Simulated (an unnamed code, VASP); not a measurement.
## Two plane-wave programs on TePb

```
CELL_PARAMETERS angstrom
3.93685 0.02113 -0.00128
0.02113 3.98115 -0.08133
-0.00128 -0.08133 3.77888
ATOMIC_POSITIONS crystal
Te 0.53096 0.52045 0.50527
Pb 0.96904 0.97955 0.99473
```

Change from the starting cell: all atoms moved at random, cell strained at random.

Alike in both runs: task single point; functional PBEsol; k mesh 10 × 10 × 10; occupations gaussian, width 0.1 eV; no spin polarisation.

|  | VASP | unnamed code |
| --- | --- | --- |
| version | VASP 6.6.1 | unnamed code |
| potentials or method | VASP PAW PBE potentials, release 64 (Te, Pb_d) | scalar-relativistic, plane waves, PAW |
| plane-wave cutoff (eV) | 500 | 420 |
| valence electrons in the cell | 20 | 30 |

```csv
,VASP,unnamed code,unnamed code less VASP
gap on the k mesh at the Fermi level (eV),none,none,-
pressure (GPa),1.6,1.7,+0.02
"traceless stress, the component that is largest in VASP (GPa)",0.94,0.93,-0.005
rms of the force components (eV/Å),0.116,0.113,-0.0030
```

VASP's potentials were made for PBE, not for PBEsol. Atom by atom the forces differ by 0.003 eV/Å (rms over components). A gap of «none» marks a metal or a gap that the smearing closes. VASP's potentials hold 20 valence electrons a cell and the unnamed code's 30, so a difference there can come from the potentials and not from the codes.

Spin-orbit coupling is off throughout.

Cost of the runs:

- unnamed code: 127 s of wall time on 1 thread (processor not recorded), started by `dft run input.yaml --threads 1 --pin off --max-ram 1331MiB --backend cpu --events-out ev --progress --plain --runs-dir out`.

Each time is that of a single run on a shared host, so it is rough. A run may also have computed things that aren't shown. The unnamed code was a development build.
